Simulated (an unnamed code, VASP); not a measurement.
Two plane-wave programs on BaTiO3

POSCAR

```
BaTiO3
1.0
    3.9723167996      0.0000000000      0.0000000000
    0.0000000000      3.9723167996      0.0000000000
    0.0000000000      0.0000000000      4.1123825565
Ba Ti O
1 1 3
Direct
    0.0000000000      0.0000000000      0.9986901058
    0.5000000000      0.5000000000      0.4745255192
    0.5000000000      0.5000000000      0.0315737038
    0.5000000000      0.0000000000      0.5146449361
    0.0000000000      0.5000000000      0.5146449361
```

INCAR.step1

```
SYSTEM = BaTiO3
  PREC = Accurate
  ENCUT = 520
  ISMEAR = 0
  SIGMA = 0.05
  LREAL = .False.
  LASPH = .True.
  NELM = 60
  NBANDS = 28
  GGA = PE
  ALGO = Normal
  EDIFF = 1E-4
  LWAVE = .True.
  LCHARG = .False.
```

File INCAR.step2:

```
SYSTEM = BaTiO3
  PREC = Accurate
  ENCUT = 520
  EDIFF = 1E-6
  ISMEAR = 0
  SIGMA = 0.05
  LREAL = .False.
  LASPH = .True.
  NELM = 60
  ALGO = Normal
  ISIF = 2
  LWAVE = .False.
  LCHARG = .False.
  METAGGA = R2SCAN
  LMIXTAU = .True.
  NBANDS = 28
  ISTART = 1
```

Contents of KPOINTS:

```
regular mesh
0
Gamma
  8 8 8
  0 0 0
```

Input for the unnamed code:

```yaml
crystal:
  lattice:
    - [3.9723167996, 0.0, 0.0]
    - [0.0, 3.9723167996, 0.0]
    - [0.0, 0.0, 4.1123825565]
  atoms:
    - { symbol: Ba, position: [0.0, 0.0, 0.9986901058] }
    - { symbol: Ti, position: [0.5, 0.5, 0.4745255192] }
    - { symbol: O, position: [0.5, 0.5, 0.0315737038] }
    - { symbol: O, position: [0.5, 0.0, 0.5146449361] }
    - { symbol: O, position: [0.0, 0.5, 0.5146449361] }
basis:
  ecutwfc: 500
kpoints:
  mp_grid: { grid: [8, 8, 8] }
hamiltonian:
  xc: r2scan
scf:
  occupations: { method: gaussian, width: 0.05 }
output:
  forces: true
  stress: true
  eigenvalues: true
```

Change from the starting cell: all Ba atoms moved +0.025 Å, as atom 1 along Cartesian [0 0 1].

Alike in both runs: task single point; functional r2SCAN; k mesh 8 × 8 × 8; occupations gaussian, width 0.05 eV; no spin polarisation.

```csv
,VASP,unnamed code
version,VASP 6.6.1,unnamed code
potentials or method,"VASP PAW PBE potentials, release 64 (Ba_sv, Ti_sv, O)","scalar-relativistic, plane waves, PAW"
plane-wave cutoff (eV),520,500
valence electrons in the cell,40,40
```

```tsv
	VASP	unnamed code	unnamed code less VASP
gap on the k mesh at the Fermi level (eV)	2.20	2.22	+0.018
least direct gap on the mesh (eV)	2.71	2.69	-0.011
pressure (GPa)	1.9	0.0	-1.92
traceless stress, the component that is largest in VASP (GPa)	0.03	-0.07	-0.101
rms of the force components (eV/Å)	0.086	0.047	-0.0384
```

VASP's potentials were made for PBE, not for r2SCAN. Atom by atom the forces differ by 0.061 eV/Å (rms over components).

Spin-orbit coupling is off throughout.

How long it took:

|  | unnamed code | VASP |
| --- | --- | --- |
| wall time | 42 s | not given |
| run on | 1 thread | 1 core |
| processor | Intel Xeon at 2.5 GHz (Skylake/Cascade Lake) | Intel Xeon Platinum 8488C (Sapphire Rapids) |
| launch command | `dft run input.yaml --threads 1 --pin off --max-ram 2560MiB --backend cpu --events-out ev --progress --plain --runs-dir out` | `mpirun -np 1 vasp_std > vasp.out` |

Each run was timed once on a host shared with other jobs, which can slow it. A time includes anything else that the run computed. The unnamed code was a development build. These times show the scale of the cost.
